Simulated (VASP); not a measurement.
# In3Sb (P4/mmm) in VASP: single point with PBEsol+D3(BJ)

Aim: the single point of In3Sb with PBEsol+D3(BJ).

Program: VASP 6.6.1. These are calculated values, not measurements. Logs are shortened: lines on timing, memory, paths and dates and some standing lists are left out, and cuts for length are marked.

## 1. The cell of the first run

It takes space group P4/mmm (No. 123, tetragonal). The conventional cell has a = 4.640 Å, b = 4.640 Å, c = 4.826 Å, α = 90.00°, β = 90.00°, γ = 90.00°. Within 4.3 Å of In (site symmetry 4/mmm) lie 4 Sb at 3.28 Å and 8 In at 3.35 Å. Within 4.3 Å of In (site symmetry mmm) lie 8 In at 3.28 to 3.35 Å and 4 Sb at 3.35 Å. Sb (site symmetry 4/mmm) has 12 In at 3.28 to 3.35 Å within 4.3 Å.

## 2. Single point, PBEsol+D3(BJ) (strain +0.0400 x Voigt [0, 0, 1, 0, 0, 0])

INCAR reads:

```
SYSTEM = In3Sb
  PREC = Accurate
  ENCUT = 520
  EDIFF = 1E-7
  ISMEAR = 0
  SIGMA = 0.15
  LREAL = .FALSE.
  LASPH = .TRUE.
  NELM = 100
  ALGO = Fast
  ISIF = 2
  LWAVE = .FALSE.
  LCHARG = .FALSE.
  GGA = PS
  IVDW = 12
  NBANDS = 30
```

KPOINTS reads:

```
Automatic mesh
0
G
  10 10 10
  0 0 0
```

POSCAR reads:

```
In3Sb
1.0
    4.6402381084      0.0000000000      0.0000000000
    0.0000000000      4.6402381084      0.0000000000
    0.0000000000      0.0000000000      4.8258476327
In Sb
3 1
Direct
    0.5000000000      0.5000000000      0.0000000000
    0.5000000000      0.0000000000      0.5000000000
    0.0000000000      0.5000000000      0.5000000000
    0.0000000000      0.0000000000      0.0000000000
```

Potentials or basis: VASP PAW PBE potentials, release 64 (In_d, Sb).

The run is started by

```
cat potpaw_PBE.64/In_d/POTCAR potpaw_PBE.64/Sb/POTCAR > POTCAR
mpirun -np 1 vasp_std > vasp.out
```

OUTCAR:

```text
SYSTEM = In3Sb
   PREC = Accurate
   ENCUT = 520
   EDIFF = 1E-7
   ISMEAR = 0
   LREAL = .FALSE.
   LASPH = .TRUE.
   NELM = 100
   ISIF = 2
   GGA = PS
   IVDW = 12
 IVDW          = 12

 ion  position               nearest neighbor table
   1  0.500  0.500  0.000-   4 3.28   4 3.28   4 3.28   4 3.28   3 3.35   2 3.35   3 3.35   2 3.35
                             3 3.35   2 3.35   3 3.35   2 3.35
   2  0.500  0.000  0.500-   3 3.28   3 3.28   3 3.28   3 3.28   4 3.35   1 3.35   1 3.35   1 3.35
                             4 3.35   4 3.35   4 3.35   1 3.35
   3  0.000  0.500  0.500-   2 3.28   2 3.28   2 3.28   2 3.28   4 3.35   1 3.35   4 3.35   4 3.35
                             1 3.35   4 3.35   1 3.35   1 3.35
   4  0.000  0.000  0.000-   1 3.28   1 3.28   1 3.28   1 3.28   3 3.35   2 3.35   3 3.35   3 3.35
                             3 3.35   2 3.35   2 3.35   2 3.35

  LATTYP: Found a simple tetragonal cell.
 ALAT       =     4.6402381084
 C/A-ratio  =     1.0400000000

  Lattice vectors:

 A1 = (   4.6402381084,   0.0000000000,   0.0000000000)
 A2 = (   0.0000000000,   4.6402381084,   0.0000000000)
 A3 = (   0.0000000000,   0.0000000000,   4.8258476327)

Analysis of symmetry for initial positions (statically):
=====================================================================
 Subroutine PRICEL returns:
 Original cell was already a primitive cell.

 Routine SETGRP: Setting up the symmetry group for a
 simple tetragonal supercell.

 Subroutine GETGRP returns: Found 16 space group operations
 (whereof 16 operations were pure point group operations)
 out of a pool of 16 trial point group operations.

The static configuration has the point symmetry D_4h.

Analysis of symmetry for dynamics (positions and initial velocities):
=====================================================================
 Subroutine PRICEL returns:
 Original cell was already a primitive cell.

 Routine SETGRP: Setting up the symmetry group for a
 simple tetragonal supercell.

 Subroutine GETGRP returns: Found 16 space group operations
 (whereof 16 operations were pure point group operations)
 out of a pool of 16 trial point group operations.

The dynamic configuration has the point symmetry D_4h.

 Subroutine INISYM returns: Found 16 space group operations
 (whereof 16 operations are pure point group operations),
 and found     1 'primitive' translations

----------------------------------------------------------------------------------------

                                     Primitive cell

  volume of cell :     103.9092

  direct lattice vectors                    reciprocal lattice vectors
     4.640238108  0.000000000  0.000000000     0.215506182  0.000000000  0.000000000
     0.000000000  4.640238108  0.000000000     0.000000000  0.215506182  0.000000000
     0.000000000  0.000000000  4.825847633     0.000000000  0.000000000  0.207217483

  length of vectors
     4.640238108  4.640238108  4.825847633     0.215506182  0.215506182  0.207217483

  position of ions in fractional coordinates (direct lattice)
     0.500000000  0.500000000  0.000000000
     0.500000000  0.000000000  0.500000000
     0.000000000  0.500000000  0.500000000
     0.000000000  0.000000000  0.000000000

  ion indices of the primitive-cell ions
   primitive index   ion index
                 1           1
                 2           2
                 3           3
                 4           4

----------------------------------------------------------------------------------------

 KPOINTS: Automatic mesh

Automatic generation of k-mesh.
 Grid dimensions read from file:
 generate k-points for:   10   10   10

 Generating k-lattice:

  Cartesian coordinates                     Fractional coordinates (reciprocal lattice)
     0.021550618  0.000000000  0.000000000     0.100000000  0.000000000  0.000000000
     0.000000000  0.021550618  0.000000000     0.000000000  0.100000000  0.000000000
     0.000000000  0.000000000  0.020721748     0.000000000  0.000000000  0.100000000

  Length of vectors
     0.021550618  0.021550618  0.020721748

  Shift w.r.t. Gamma in fractional coordinates (k-lattice)
     0.000000000  0.000000000  0.000000000

 Subroutine IBZKPT returns following result:
 ===========================================

 Found    126 irreducible k-points:

 Following reciprocal coordinates:
            Coordinates               Weight
  0.000000  0.000000  0.000000      1.000000
  0.100000  0.000000  0.000000      4.000000
  0.200000  0.000000  0.000000      4.000000
  0.300000  0.000000  0.000000      4.000000
  0.400000  0.000000  0.000000      4.000000
  0.500000  0.000000  0.000000      2.000000
[... 16 lines left out ...]
  0.100000  0.000000  0.100000      8.000000
  0.200000  0.000000  0.100000      8.000000
 [... further k-points ...]
   k-points           NKPTS =    126   k-points in BZ     NKDIM =    126   number of bands    NBANDS=     30
   number of dos      NEDOS =    301   number of ions     NIONS =      4
   total plane-waves  NPLWV =  46656
   dimension x,y,z NGX =    36 NGY =   36 NGZ =   36
   dimension x,y,z NGXF=    72 NGYF=   72 NGZF=   72
   ions per type =               3   1
   NGX,Y,Z   is equivalent  to a cutoff of  12.90, 12.90, 12.40 a.u.
   NGXF,Y,Z  is equivalent  to a cutoff of  25.80, 25.80, 24.80 a.u.
 SYSTEM =  In3Sb
   PREC   = accura    normal or accurate (medium, high low for compatibility)
   ISTART =      0    job   : 0-new  1-cont  2-samecut
   ICHARG =      2    charge: 1-file 2-atom 10-const
   ISPIN  =      1    spin polarized calculation?
   LNONCOLLINEAR =      F non collinear calculations
   LSORBIT =      F    spin-orbit coupling
   LASPH  =      T    aspherical Exc in radial PAW
   ENCUT  =  520.0 eV  38.22 Ry    6.18 a.u.   8.63  8.63  8.97*2*pi/ulx,y,z
   NELM   =    100;   NELMIN=  2; NELMDL= -5     # of ELM steps
   EDIFF  = 0.1E-06   stopping-criterion for ELM
   LREAL  =      F    real-space projection
   EDIFFG = 0.1E-05   stopping-criterion for IOM
   NSW    =      0    number of steps for IOM
   IBRION =     -1    ionic relax: 0-MD 1-quasi-New 2-CG
   NFREE  =      0    steps in history (QN), initial steepest desc. (CG)
   ISIF   =      2    stress and relaxation
   ISYM   =      2    0-nonsym 1-usesym 2-fastsym
   POTIM  = 0.5000    time-step for ionic-motion
   TEBEG  =    0.0;   TEEND  =   0.0 temperature during run
   PSTRESS=    0.0 pullay stress
   NELECT =      44.0000    total number of electrons
   NUPDOWN=      -1.0000    fix difference up-down
   EMIN   =  10.00;   EMAX   =-10.00  energy-range for DOS
   EFERMI =   0.00;   METHOD = LEGACY
   ISMEAR =     0;   SIGMA  =   0.15  broadening in eV -4-tet -1-fermi 0-gaus
   EFERMI_NEDOS =   21; number of points for ismear=-14 and -15
   IALGO  =     68    algorithm
   IMIX   =      4    mixing-type and parameters
     AMIX     =   0.40;   BMIX     =  1.00
     AMIX_MAG =   1.60;   BMIX_MAG =  1.00
  volume/ion in A,a.u.               =      25.98       175.30
  Fermi-wavevector in a.u.,A,eV,Ry     =   1.229347  2.323128 20.562390  1.511293
  Thomas-Fermi vector in A             =   2.364237
   LORBIT       =      0    0 simple, 1 ext, 2 COOP (PROOUT), +10 PAW based schemes
   GGA     = PS    functional components
   LHFCALC =     F    Hartree Fock is set to
   AEXX    =    0.0000 exact exchange contribution
   IVDW    =    12    specifies the selected vdW correction
   LEPSILON=     F    determine dielectric tensor
   LRPA    =     F    only Hartree local field effects (RPA)
 non-spin polarized calculation
 RMM-DIIS sequential band-by-band and
 Gauss-broadening in eV      SIGMA  =   0.15
  energy-cutoff  :      520.00
  volume of cell :      103.91
 maximum number of plane-waves:      2826
 NGX is ok and might be reduce to    36

 number of electron      43.9999988 magnetization

 Free energy of the ion-electron system (eV)
  ---------------------------------------------------
  ext. energy  EPLUGINS =         0.00000000
  ---------------------------------------------------
  free energy    TOTEN  =       -13.42614970 eV

  energy without entropy =      -13.40061898  energy(sigma->0) =      -13.41338434

 E-fermi :   7.6969     XC(G=0): -10.4458

 val. band max:        7.6969019808   @ k =   0.2000   0.1000   0.1000
 cond. band min:       7.7002281719   @ k =   0.4000   0.2000   0.2000
 fundamental gap:      0.0033261911
 Fermi energy:         7.6969301227

 k-point     1 :       0.0000    0.0000    0.0000
  band No.  band energies     occupation
      1      -6.9608      2.00000
      2      -6.9502      2.00000
      3      -6.9290      2.00000
      4      -6.9290      2.00000
      5      -6.8031      2.00000
      6      -6.7769      2.00000
[... 22 lines left out ...]
     29      13.9723      0.00000
     30      14.3600      0.00000

 k-point     2 :       0.1000    0.0000    0.0000
  band No.  band energies     occupation
      1      -6.9492      2.00000
      2      -6.9402      2.00000
      3      -6.9265      2.00000
      4      -6.9190      2.00000
      5      -6.7968      2.00000
      6      -6.7739      2.00000
[... 22 lines left out ...]
     29      14.1618      0.00000
     30      14.4200      0.00000

 k-point     3 :       0.2000    0.0000    0.0000
  band No.  band energies     occupation
      1      -6.9199      2.00000
      2      -6.9152      2.00000
      3      -6.9118      2.00000
      4      -6.8901      2.00000
      5      -6.7832      2.00000
      6      -6.7610      2.00000
[... 22 lines left out ...]
     29      14.4006      0.00000
     30      14.5492      0.00000

 k-point     4 :       0.3000    0.0000    0.0000
  band No.  band energies     occupation
      1      -6.9113      2.00000
      2      -6.8709      2.00000
      3      -6.8617      2.00000
      4      -6.8445      2.00000
      5      -6.7723      2.00000
      6      -6.7329      2.00000
[... 22 lines left out ...]
     29      14.7391      0.00000
     30      14.7567      0.00000

 k-point     5 :       0.4000    0.0000    0.0000
  band No.  band energies     occupation
      1      -6.9038      2.00000
      2      -6.8303      2.00000
      3      -6.7948      2.00000
      4      -6.7882      2.00000
      5      -6.7603      2.00000
      6      -6.6999      2.00000
[... 22 lines left out ...]
     29      13.9657      0.00000
     30      14.1371      0.00000
[... 526 lines left out ...]
     29      14.2893      0.00000
     30      15.5133      0.00000

 k-point    22 :       0.0000    0.0000    0.1000
  band No.  band energies     occupation
      1      -6.9592      2.00000
      2      -6.9414      2.00000
      3      -6.9189      2.00000
      4      -6.9189      2.00000
      5      -6.8018      2.00000
      6      -6.7699      2.00000
[... 22 lines left out ...]
     29      14.3475      0.00000
     30      14.8557      0.00000

 k-point    23 :       0.1000    0.0000    0.1000
  band No.  band energies     occupation
      1      -6.9480      2.00000
      2      -6.9325      2.00000
      3      -6.9160      2.00000
      4      -6.9091      2.00000
      5      -6.7954      2.00000
      6      -6.7667      2.00000
[... 22 lines left out ...]
     29      14.3055      0.00000
     30      14.6940      0.00000

 k-point    24 :       0.2000    0.0000    0.1000
  band No.  band energies     occupation
      1      -6.9189      2.00000
      2      -6.9072      2.00000
      3      -6.9046      2.00000
      4      -6.8806      2.00000
      5      -6.7810      2.00000
      6      -6.7544      2.00000
[... 22 lines left out ...]
     29      14.8873      0.00000
     30      15.0194      0.00000

 [... further k-points ...]

------------------------ aborting loop because EDIFF is reached ----------------------------------------

 Edisp (eV)   -1.59889

 E8    (eV) :    -1.1408

  FORCE on cell =-STRESS in cart. coord.  units (eV):
  Direction    XX          YY          ZZ          XY          YZ          ZX
  --------------------------------------------------------------------------------------
  -------------------------------------------------------------------------------------
  Total      -1.33702    -1.33702    -1.18068     0.00000     0.00000     0.00000
  in kB     -20.61553   -20.61553   -18.20498     0.00000     0.00000     0.00000
  external pressure =      -19.81 kB  Pullay stress =        0.00 kB

 VOLUME and BASIS-vectors are now :
 -----------------------------------------------------------------------------
  energy-cutoff  :      520.00
  volume of cell :      103.91
      direct lattice vectors                 reciprocal lattice vectors
     4.640238108  0.000000000  0.000000000     0.215506182  0.000000000  0.000000000
     0.000000000  4.640238108  0.000000000     0.000000000  0.215506182  0.000000000
     0.000000000  0.000000000  4.825847633     0.000000000  0.000000000  0.207217483

 POSITION                                       TOTAL-FORCE (eV/Angst)
 -----------------------------------------------------------------------------------
      2.32012      2.32012      0.00000         0.000000      0.000000      0.000000
      2.32012      0.00000      2.41292         0.000000      0.000000      0.000000
      0.00000      2.32012      2.41292         0.000000      0.000000      0.000000
      0.00000      0.00000      0.00000         0.000000      0.000000      0.000000
 -----------------------------------------------------------------------------------
    total drift:                                0.000000      0.000000      0.000000

  FREE ENERGIE OF THE ION-ELECTRON SYSTEM (eV)
  ---------------------------------------------------
  free  energy   TOTEN  =       -15.0250426658 eV

  energy  without entropy=      -14.9995119466  energy(sigma->0) =      -15.01227731
```

Wall time 4.8 min (1 thread of Intel Xeon Platinum 8488C (Sapphire Rapids), shared host); peak memory 0.45 GiB.

What came out:

- Free energy: -15.0250 eV
- Pressure: -2.0 GPa
- Band gap on the k mesh: zero (bands 22 and 23 overlap by 4.08 eV)
- Dispersion energy per atom: -0.400 eV

Caveat: the cell differs from its parent crystal (strain +0.0400 x Voigt [0, 0, 1, 0, 0, 0]); the PAW data sets were made with another functional, which shifts forces and pressure a little; spin-orbit coupling is left out, which moves the levels of the heavy elements.
